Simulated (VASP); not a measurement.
Wanted: the native input for a VASP 6.6.1 run.

```yaml
Task: single point
Functional: PBE
Dispersion: D3(BJ)
Potentials_or_basis: VASP PAW PBE potentials, release 64 (Sn_d, O)
Cutoff: 520 eV
k_mesh: 7 × 7 × 1
Occupations: gaussian, width 0.05 eV
Spin: no spin polarisation
Dipole_correction: yes
Further_INCAR_settings: ALGO = Normal; EDIFF = 1e-06; NBANDS = 50; NELMDL = -8
```

The structure of SnO lies in POSCAR:

```
SnO
1.0
    3.8201526160      0.0002954389      0.0000000000
   -0.0003145156      3.8201526145      0.0000000000
    0.0000000000      0.0000000000     22.2260756252
Sn O
4 4
Direct
    0.9999453016      0.9999453016      0.2024648920
    0.4999453016      0.4999453016      0.3087831576
    0.9999453016      0.9999453016      0.5472418081
    0.4999453016      0.4999453016      0.6535600738
    0.9999461184      0.4999461184      0.2556240248
    0.4999461184      0.9999461184      0.2556240248
    0.9999461184      0.4999461184      0.6004009409
    0.4999461184      0.9999461184      0.6004009409
```

This cell differs from its parent crystal: layers slid over each other.

The input as run:

INCAR

```
PREC = Accurate
ENCUT = 520
EDIFF = 1E-6
ISMEAR = 0
SIGMA = 0.05
LREAL = F
LASPH = T
NELM = 120
ALGO = Normal
ISIF = 2
LWAVE = F
LCHARG = F
LDIPOL = T
IDIPOL = 3
DIPOL = 0.5 0.5 0.428
GGA = PE
IVDW = 12
NBANDS = 50
GGA_COMPAT = F
NELMDL = -8
```

KPOINTS

```
regular mesh
0
Gamma
  7 7 1
```

Potentials or basis: VASP PAW PBE potentials, release 64 (Sn_d, O).

Run with:

```bash
$ cat potpaw_PBE.64/Sn_d/POTCAR potpaw_PBE.64/O/POTCAR > POTCAR
$ mpirun -np 1 vasp_std > vasp.out
```

Results of the run:

- Largest force: 0.140 eV/Å
- Band gap on the k mesh: 2.76 eV (least direct gap 2.79 eV)
- Dispersion energy per atom: -0.146 eV

Caveat: the cell differs from its parent crystal (layers slid over each other); spin-orbit coupling is left out, which moves the levels of the heavy elements.

It took 5.5 min on 1 thread of Oxide Virtual Turin-like Processor, with other jobs on the host, peak memory 0.37 GiB.
